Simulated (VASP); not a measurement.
Write the native input for VASP 6.6.1 that does the following.

```
Task                   : electric field gradients
Functional             : PBE
Potentials or basis    : VASP PAW PBE potentials, release 64 (Nb_sv)
Cutoff                 : 520 eV
k mesh                 : 13 × 13 × 13
Occupations            : fermi-dirac, width 0.03 eV
Spin                   : no spin polarisation
Dipole correction      : no
Further INCAR settings : ALGO = Normal; EDIFF = 1e-08; NBANDS = 12
```

The structure of Nb lies in POSCAR:

```
Nb
1.0
    2.7167583790      0.0000000000      0.0000000000
    0.0000000000      2.7167583790      0.0000000000
    0.0000000000      0.0000000000      2.7167583790
Nb
1
Direct
    0.0000000000      0.0000000000      0.0000000000
```

These files were run (other wordings do the same):

INCAR

```
PREC     = Accurate       # precision mode
ENCUT    = 520            # plane-wave cutoff, eV
EDIFF    = 1E-8           # SCF threshold, eV
ISMEAR   = -1             # smearing method
SIGMA    = 0.03           # smearing width, eV
LREAL    = False          # projectors in reciprocal space
LASPH    = True           # aspherical terms in the spheres
NELM     = 80             # most SCF steps
ALGO     = Normal         # electronic algorithm
ISIF     = 2              # what is computed and relaxed
LWAVE    = False          # write WAVECAR
LCHARG   = False          # write CHGCAR
GGA      = PE             # functional
LEFG     = True         
NBANDS   = 12             # bands
```

KPOINTS

```
regular mesh
0
Gamma
  13 13 13
```

Potentials or basis: VASP PAW PBE potentials, release 64 (Nb_sv).

The run is started by

```console
$ cat potpaw_PBE.64/Nb_sv/POTCAR > POTCAR
$ mpirun -np 1 vasp_std > vasp.out
```

It gave:

```json
{"Pressure": "-0.2 GPa"}
```

Caveat: without QUAD_EFG the Cq values of the log hold for a quadrupole moment of 1 mb, not for the nuclei.

It took 28 s on 1 thread of AMD EPYC 7R13 (shared host), peak memory 0.1 GiB.
